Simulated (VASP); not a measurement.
# Ni (P6_3/mmc) in VASP: further runs

Runs on Ni. Level: PBE. Tasks: single point, relaxation of cell and atoms.

Everything below comes from runs of VASP 6.6.1. Logs are shortened: lines on timing, memory, paths and dates and some standing lists are left out, and cuts for length are marked.

**1. The cell of the first run**

Symmetry: P6_3/mmc, No. 194, hexagonal system. Conventional cell: a = 2.477 Å, b = 2.477 Å, c = 4.090 Å, α = 90.00°, β = 90.00°, γ = 120.00°. Ni (site symmetry -6m2) has 12 Ni at 2.48 to 2.50 Å within 3.3 Å.

This isn't the form of Ni at room conditions, which is fcc.

**2. Single point, PBE**

File INCAR:

```
SYSTEM = Ni
ALGO     = Normal         ! electronic algorithm
EDIFF    = 1E-6           ! SCF threshold, eV
ENCUT    = 520            ! plane-wave cutoff, eV
GGA      = PE             ! functional
ISIF     = 2              ! what is computed and relaxed
ISMEAR   = -1             ! smearing method
LASPH    = .True.         ! aspherical terms in the spheres
LCHARG   = .True.         ! write CHGCAR
LELF     = .True.         ! ELF
LREAL    = .False.        ! projectors in reciprocal space
LVHAR    = .True.       
LWAVE    = .False.        ! write WAVECAR
NBANDS   = 17             ! bands
NELM     = 60             ! most SCF steps
PREC     = Accurate       ! precision mode
SIGMA    = 0.05           ! smearing width, eV
```

File KPOINTS:

```
k-points
0
Gamma
  17 17 10
  0 0 0
```

File POSCAR:

```
Ni
1.0
    2.4773344255      0.0000000000      0.0000000000
   -1.2386672128      2.1454345462      0.0000000000
    0.0000000000      0.0000000000      4.0897909031
Ni
2
Direct
    0.3333333333      0.6666666667      0.2500000000
    0.6666666667      0.3333333333      0.7500000000
```

Potentials or basis: VASP PAW PBE potentials, release 64 (Ni).

The run is started by

```
$ cat potpaw_PBE.64/Ni/POTCAR > POTCAR
$ mpirun -np 1 vasp_std > vasp.out
```

OUTCAR:

```text
SYSTEM = Ni
   EDIFF = 1E-6
   ENCUT = 520
   GGA = PE
   ISIF = 2
   ISMEAR = -1
   LASPH = .True.
   LREAL = .False.
   NELM = 60
   PREC = Accurate

 ion  position               nearest neighbor table
   1  0.333  0.667  0.250-   2 2.50   2 2.50   2 2.50   2 2.50   2 2.50   2 2.50
   2  0.667  0.333  0.750-   1 2.50   1 2.50   1 2.50   1 2.50   1 2.50   1 2.50

  LATTYP: Found a hexagonal cell.
 ALAT       =     2.4773344255
 C/A-ratio  =     1.6508836518

  Lattice vectors:

 A1 = (   2.4773344255,   0.0000000000,   0.0000000000)
 A2 = (  -1.2386672128,   2.1454345462,   0.0000000000)
 A3 = (   0.0000000000,   0.0000000000,   4.0897909031)

Analysis of symmetry for initial positions (statically):
=====================================================================
 Subroutine PRICEL returns:
 Original cell was already a primitive cell.

 Routine SETGRP: Setting up the symmetry group for a
 hexagonal supercell.

 Subroutine GETGRP returns: Found 24 space group operations
 (whereof 12 operations were pure point group operations)
 out of a pool of 24 trial point group operations.

The static configuration has the point symmetry D_3d.
 The point group associated with its full space group is D_6h.

Analysis of symmetry for dynamics (positions and initial velocities):
=====================================================================
 Subroutine PRICEL returns:
 Original cell was already a primitive cell.

 Routine SETGRP: Setting up the symmetry group for a
 hexagonal supercell.

 Subroutine GETGRP returns: Found 24 space group operations
 (whereof 12 operations were pure point group operations)
 out of a pool of 24 trial point group operations.

The dynamic configuration has the point symmetry D_3d.
 The point group associated with its full space group is D_6h.

 Subroutine INISYM returns: Found 24 space group operations
 (whereof 12 operations are pure point group operations),
 and found     1 'primitive' translations

----------------------------------------------------------------------------------------

                                     Primitive cell

  volume of cell :      21.7371

  direct lattice vectors                    reciprocal lattice vectors
     2.477334426  0.000000000  0.000000000     0.403659671  0.233053020  0.000000000
    -1.238667213  2.145434546  0.000000000     0.000000000  0.466106040  0.000000000
     0.000000000  0.000000000  4.089790903     0.000000000  0.000000000  0.244511278

  length of vectors
     2.477334426  2.477334426  4.089790903     0.466106040  0.466106040  0.244511278

  position of ions in fractional coordinates (direct lattice)
     0.333333333  0.666666667  0.250000000
     0.666666667  0.333333333  0.750000000

  ion indices of the primitive-cell ions
   primitive index   ion index
                 1           1
                 2           2

----------------------------------------------------------------------------------------

 KPOINTS: k-points

Automatic generation of k-mesh.
 Grid dimensions read from file:
 generate k-points for:   17   17   10

 Generating k-lattice:

  Cartesian coordinates                     Fractional coordinates (reciprocal lattice)
     0.023744687  0.013709001  0.000000000     0.058823529  0.000000000  0.000000000
     0.000000000  0.027418002  0.000000000     0.000000000  0.058823529  0.000000000
     0.000000000  0.000000000  0.024451128     0.000000000  0.000000000  0.100000000

  Length of vectors
     0.027418002  0.027418002  0.024451128

  Shift w.r.t. Gamma in fractional coordinates (k-lattice)
     0.000000000  0.000000000  0.000000000

 Subroutine IBZKPT returns following result:
 ===========================================

 Found    198 irreducible k-points:

 Following reciprocal coordinates:
            Coordinates               Weight
  0.000000  0.000000  0.000000      1.000000
  0.058824 -0.000000  0.000000      6.000000
  0.117647 -0.000000  0.000000      6.000000
  0.176471  0.000000  0.000000      6.000000
  0.235294 -0.000000  0.000000      6.000000
  0.294118  0.000000  0.000000      6.000000
[... 16 lines left out ...]
  0.411765  0.117647  0.000000     12.000000
  0.176471  0.176471  0.000000      6.000000
 [... further k-points ...]
   k-points           NKPTS =    198   k-points in BZ     NKDIM =    198   number of bands    NBANDS=     17
   number of dos      NEDOS =    301   number of ions     NIONS =      2
   total plane-waves  NPLWV =   9720
   dimension x,y,z NGX =    18 NGY =   18 NGZ =   30
   dimension x,y,z NGXF=    36 NGYF=   36 NGZF=   60
   ions per type =               2
   NGX,Y,Z   is equivalent  to a cutoff of  12.08, 12.08, 12.19 a.u.
   NGXF,Y,Z  is equivalent  to a cutoff of  24.16, 24.16, 24.39 a.u.
 SYSTEM =  Ni
   PREC   = accura    normal or accurate (medium, high low for compatibility)
   ISTART =      0    job   : 0-new  1-cont  2-samecut
   ICHARG =      2    charge: 1-file 2-atom 10-const
   ISPIN  =      1    spin polarized calculation?
   LNONCOLLINEAR =      F non collinear calculations
   LSORBIT =      F    spin-orbit coupling
   LASPH  =      T    aspherical Exc in radial PAW
   ENCUT  =  520.0 eV  38.22 Ry    6.18 a.u.   4.61  4.61  7.60*2*pi/ulx,y,z
   NELM   =     60;   NELMIN=  2; NELMDL= -5     # of ELM steps
   EDIFF  = 0.1E-05   stopping-criterion for ELM
   LREAL  =      F    real-space projection
   EDIFFG = 0.1E-04   stopping-criterion for IOM
   NSW    =      0    number of steps for IOM
   IBRION =     -1    ionic relax: 0-MD 1-quasi-New 2-CG
   NFREE  =      0    steps in history (QN), initial steepest desc. (CG)
   ISIF   =      2    stress and relaxation
   ISYM   =      2    0-nonsym 1-usesym 2-fastsym
   POTIM  = 0.5000    time-step for ionic-motion
   TEBEG  =    0.0;   TEEND  =   0.0 temperature during run
   PSTRESS=    0.0 pullay stress
   NELECT =      20.0000    total number of electrons
   NUPDOWN=      -1.0000    fix difference up-down
   EMIN   =  10.00;   EMAX   =-10.00  energy-range for DOS
   EFERMI =   0.00;   METHOD = LEGACY
   ISMEAR =    -1;   SIGMA  =   0.05  broadening in eV -4-tet -1-fermi 0-gaus
   EFERMI_NEDOS =   21; number of points for ismear=-14 and -15
   IALGO  =     38    algorithm
   IMIX   =      4    mixing-type and parameters
     AMIX     =   0.40;   BMIX     =  1.00
     AMIX_MAG =   1.60;   BMIX_MAG =  1.00
  volume/ion in A,a.u.               =      10.87        73.34
  Fermi-wavevector in a.u.,A,eV,Ry     =   1.592274  3.008962 34.495351  2.535337
  Thomas-Fermi vector in A             =   2.690685
   LORBIT       =      0    0 simple, 1 ext, 2 COOP (PROOUT), +10 PAW based schemes
   GGA     = PE    functional components
   LHFCALC =     F    Hartree Fock is set to
   AEXX    =    0.0000 exact exchange contribution
   IVDW    =     0    specifies the selected vdW correction
   LEPSILON=     F    determine dielectric tensor
   LRPA    =     F    only Hartree local field effects (RPA)
 non-spin polarized calculation
  energy-cutoff  :      520.00
  volume of cell :       21.74
 maximum number of plane-waves:       598
   NGX =  9   NGY =  9   NGZ = 15

 number of electron      20.0000010 magnetization

 Free energy of the ion-electron system (eV)
  ---------------------------------------------------
  ext. energy  EPLUGINS =         0.00000000
  ---------------------------------------------------
  free energy    TOTEN  =       -10.80692876 eV

  energy without entropy =      -10.74176490  energy(sigma->0) =      -10.77434683

 E-fermi :   9.2138     XC(G=0): -13.2583

 val. band max:        9.2126559918   @ k =   0.2941   0.0588   0.1000
 cond. band min:       9.2149231222   @ k =   0.3529   0.2353   0.4000
 fundamental gap:      0.0022671304
 Fermi energy:         9.2137898947

 k-point     1 :       0.0000    0.0000    0.0000
  band No.  band energies     occupation
      1       0.3564      2.00000
      2       4.7734      2.00000
      3       7.3241      2.00000
      4       7.4206      2.00000
      5       7.4206      2.00000
      6       7.6897      2.00000
[... 9 lines left out ...]
     16      34.0923      0.00000
     17      34.6119      0.00000

 k-point     2 :       0.0588   -0.0000    0.0000
  band No.  band energies     occupation
      1       0.4780      2.00000
      2       4.8517      2.00000
      3       7.2395      2.00000
      4       7.4741      2.00000
      5       7.4898      2.00000
      6       7.6606      2.00000
[... 9 lines left out ...]
     16      32.7176      0.00000
     17      34.6987      0.00000

 k-point     3 :       0.1176   -0.0000    0.0000
  band No.  band energies     occupation
      1       0.8378      2.00000
      2       5.0700      2.00000
      3       7.0834      2.00000
      4       7.5150      2.00000
      5       7.5379      2.00000
      6       7.6299      2.00000
[... 9 lines left out ...]
     16      31.8062      0.00000
     17      34.6738      0.00000

 k-point     4 :       0.1765    0.0000    0.0000
  band No.  band energies     occupation
      1       1.4199      2.00000
      2       5.3707      2.00000
      3       6.9042      2.00000
      4       6.9588      2.00000
      5       7.4313      2.00000
      6       7.8415      2.00000
[... 9 lines left out ...]
     16      31.0908      0.00000
     17      32.5281      0.00000
[... 343 lines left out ...]
      1       4.9438      2.00000
      2       5.6416      2.00000
      3       5.7615      2.00000
      4       6.7317      2.00000
      5       7.2685      2.00000
      6       7.5081      2.00000
[... 9 lines left out ...]
     16      23.8300      0.00000
     17      24.8943      0.00000

 k-point    23 :       0.4118    0.1176    0.0000
  band No.  band energies     occupation
      1       5.2863      2.00000
      2       5.5317      2.00000
      3       5.6925      2.00000
      4       6.8994      2.00000
      5       7.2860      2.00000
      6       7.3968      2.00000
[... 9 lines left out ...]
     16      22.3247      0.00000
     17      23.4735      0.00000

 k-point    24 :       0.1765    0.1765    0.0000
  band No.  band energies     occupation
      1       3.3139      2.00000
      2       6.0097      2.00000
      3       6.1648      2.00000
      4       6.3838      2.00000
      5       7.3435      2.00000
      6       7.3887      2.00000
[... 9 lines left out ...]
     16      29.1512      0.00000
     17      29.6357      0.00000

 [... further k-points ...]

------------------------ aborting loop because EDIFF is reached ----------------------------------------

  FORCE on cell =-STRESS in cart. coord.  units (eV):
  Direction    XX          YY          ZZ          XY          YZ          ZX
  --------------------------------------------------------------------------------------
  -------------------------------------------------------------------------------------
  Total        0.0104500      0.0104500     -0.0049481     -0.0000000      0.0000000      0.0000000
  in kB        0.7702404      0.7702404     -0.3647127     -0.0000000      0.0000000      0.0000000
  external PRESSURE =       0.3919227 kB  Pullay stress =       0.0000000 kB

 VOLUME and BASIS-vectors are now :
 -----------------------------------------------------------------------------
  energy-cutoff  :      520.00
  volume of cell :       21.74
      direct lattice vectors                 reciprocal lattice vectors
     2.477334426  0.000000000  0.000000000     0.403659671  0.233053020  0.000000000
    -1.238667213  2.145434546  0.000000000     0.000000000  0.466106040  0.000000000
     0.000000000  0.000000000  4.089790903     0.000000000  0.000000000  0.244511278

 POSITION                                       TOTAL-FORCE (eV/Angst)
 -----------------------------------------------------------------------------------
     -0.00000      1.43029      1.02245         0.000000      0.000000      0.000000
      1.23867      0.71514      3.06734        -0.000000      0.000000      0.000000
 -----------------------------------------------------------------------------------
    total drift:                               -0.000000      0.000000     -0.000000

  FREE ENERGIE OF THE ION-ELECTRON SYSTEM (eV)
  ---------------------------------------------------
  free  energy   TOTEN  =       -10.8069287643 eV

  energy  without entropy=      -10.7417648980  energy(sigma->0) =      -10.77434683
```

Wall time 81 s (1 thread of Intel Xeon 8259CL, shared host); peak memory 0.17 GiB.

Results:

```
Free energy            : -10.8069 eV
Pressure               : 0.0 GPa
Band gap on the k mesh : zero (bands 10 and 11 overlap by 0.54 eV)
```

Stress tensor (GPa, compression positive):
```
 0.08  0.00  0.00
 0.00  0.08  0.00
 0.00  0.00 -0.04
```

Levels at points of the mesh, in eV from the Fermi level:
```csv
k point,band 8,band 9,band 10,band 11,band 12,band 13
"(0.00, 0.00, 0.00)",-1.08,-1.08,-0.25,-0.14,-0.14,5.92
"(0.00, 0.00, 0.50)",-1.83,-0.43,-0.43,-0.43,-0.43,14.40
```

Caveat: the run has no spin polarisation. Spin polarisation is off, so any magnetic state and its effect on volume and gap are missing.

(Continued in part 2 of 2.)
